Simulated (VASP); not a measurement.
Wanted: the native input for a VASP 6.6.1 run.

| Property | Result |
| --- | --- |
| Task | electric field gradients |
| Functional | r2SCAN |
| Potentials or basis | VASP PAW PBE potentials, release 64 (V_sv, O, F) |
| Cutoff | 520 eV |
| k mesh | 4 × 4 × 2 |
| Occupations | fermi-dirac, width 0.02 eV |
| Spin | no spin polarisation |
| Dipole correction | no |
| Further INCAR settings | LREAL = Auto; ALGO = Normal; EDIFF = 1e-08; NBANDS = 96 |

Crystal: VOF3.

```
V O F
1.0
     5.22677    0.00000    0.00000
     0.00000    5.85777    0.00000
     0.00000    0.00000   10.11572
V O F
4 4 12
Cartesian
  1.1698 0.6778 1.0544
  1.4436 5.1800 6.1123
  3.7831 2.2511 9.0613
  4.0570 3.6067 4.0035
  0.6207 4.0296 5.2866
  1.9926 1.8281 0.2287
  3.2341 4.7570 4.8292
  4.6060 1.1008 9.8870
  0.0355 1.3544 2.2479
  0.2488 5.7223 7.2762
  1.4970 0.8066 5.1719
  1.1164 5.0512 0.1141
  2.3645 0.1355 2.2184
  2.5778 4.5034 7.3058
  2.6489 1.5745 7.8678
  2.8622 3.0643 2.8395
  4.1104 2.1223 4.9438
  3.7298 3.7355 10.0017
  4.9779 2.7934 7.8974
  5.1912 4.2833 2.8099
```

One way to write it, as run:

POSCAR

```
VOF3
1.0
    5.2267700000      0.0000000000      0.0000000000
    0.0000000000      5.8577730000      0.0000000000
    0.0000000000      0.0000000000     10.1157190000
V O F
4 4 12
Direct
    0.2238010000      0.1157110000      0.1042330000
    0.2761990000      0.8842890000      0.6042330000
    0.7238010000      0.3842890000      0.8957670000
    0.7761990000      0.6157110000      0.3957670000
    0.1187610000      0.6879130000      0.5226080000
    0.3812390000      0.3120870000      0.0226080000
    0.6187610000      0.8120870000      0.4773920000
    0.8812390000      0.1879130000      0.9773920000
    0.0068010000      0.2312180000      0.2222210000
    0.0476100000      0.9768760000      0.7192980000
    0.2864060000      0.1376950000      0.5112750000
    0.2135940000      0.8623050000      0.0112750000
    0.4523900000      0.0231240000      0.2192980000
    0.4931990000      0.7687820000      0.7222210000
    0.5068010000      0.2687820000      0.7777790000
    0.5476100000      0.5231240000      0.2807020000
    0.7864060000      0.3623050000      0.4887250000
    0.7135940000      0.6376950000      0.9887250000
    0.9523900000      0.4768760000      0.7807020000
    0.9931990000      0.7312180000      0.2777790000
```

INCAR.step1

```
PREC = Accurate ; ENCUT = 520
ISMEAR = -1 ; SIGMA = 0.02
LREAL = Auto ; LASPH = T
NELM = 100 ; NBANDS = 96
GGA = PE ; ALGO = Normal
EDIFF = 1E-4 ; LWAVE = T
LCHARG = F
```

INCAR.step2

```
PREC = Accurate ; ENCUT = 520
EDIFF = 1E-8 ; ISMEAR = -1
SIGMA = 0.02 ; LREAL = Auto
LASPH = T ; NELM = 100
ALGO = Normal ; ISIF = 2
LWAVE = F ; LCHARG = F
METAGGA = R2SCAN ; LMIXTAU = T
LEFG = T ; NBANDS = 96
ISTART = 1
```

KPOINTS

```
regular mesh
0
Gamma
  4 4 2
```

Potentials or basis: VASP PAW PBE potentials, release 64 (V_sv, O, F).

Launch:

```sh
$ cat potpaw_PBE.64/V_sv/POTCAR potpaw_PBE.64/O/POTCAR potpaw_PBE.64/F/POTCAR > POTCAR
$ cp INCAR.step1 INCAR
$ mpirun -np 1 vasp_std > vasp.out
$ cp INCAR.step2 INCAR
$ mpirun -np 1 vasp_std > vasp.out
```

Results of the run:

* Pressure: -6.3 GPa
* Largest force: 1.156 eV/Å
* Band gap on the k mesh: 3.36 eV (least direct gap 3.37 eV)
* Largest electric field gradient by atom: V +56.4; O -25.5; F +95.6, +87.1, +88.1 (each value once) V/Å²

Caveat: the cell stands under tension; without QUAD_EFG the Cq values of the log hold for a quadrupole moment of 1 mb, not for the nuclei; the PAW data sets were made with another functional, which shifts forces and pressure a little.

Wall time 31 min on 1 thread of Intel(R) Xeon(R) 6975P-C (Granite Rapids) (shared host), peak memory 0.63 GiB.
